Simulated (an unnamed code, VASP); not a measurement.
Two plane-wave programs on Si3S

```
Si S
1.0
    -1.75037    1.75037    5.44687
     1.75037   -1.75037    5.44687
     1.75037    1.75037   -5.44687
Si S
3 1
Cartesian
  0.0000 0.0000 5.4469
  1.7504 0.0000 2.7234
  0.0000 1.7504 2.7234
  0.0000 0.0000 0.0000
```

Alike in both runs: functional PBE; k mesh 16 × 16 × 16; occupations gaussian, width 0.1 eV; no spin polarisation.

The unnamed code relaxed the structure, and its values are those at the end. VASP's run is a single point on that final structure, the one shown.

```csv
,VASP,unnamed code
version,VASP 6.6.1,unnamed code
potentials or method,"VASP PAW PBE potentials, release 64 (Si, S)","scalar-relativistic, plane waves, PAW"
plane-wave cutoff (eV),520,420
valence electrons in the cell,18,18
```

```tsv
	VASP	unnamed code	unnamed code less VASP
gap on the k mesh at the Fermi level (eV)	none	none	-
pressure (GPa)	0.0	0.0	+0.03
```

A gap of «none» marks a metal or a gap that the smearing closes.

Cost of the runs:

- unnamed code: 203 s of wall time on 1 thread of an Arm Neoverse V2, started by `dft run input.yaml --threads 1 --pin off --max-ram 2560MiB --backend cpu --events-out ev --progress --plain --runs-dir out`.

Each time is that of a single run on a host shared with other jobs, which can slow it. The unnamed code's time covers its whole relaxation, of 12 steps. The unnamed code was a development build. These times show the scale of the cost.
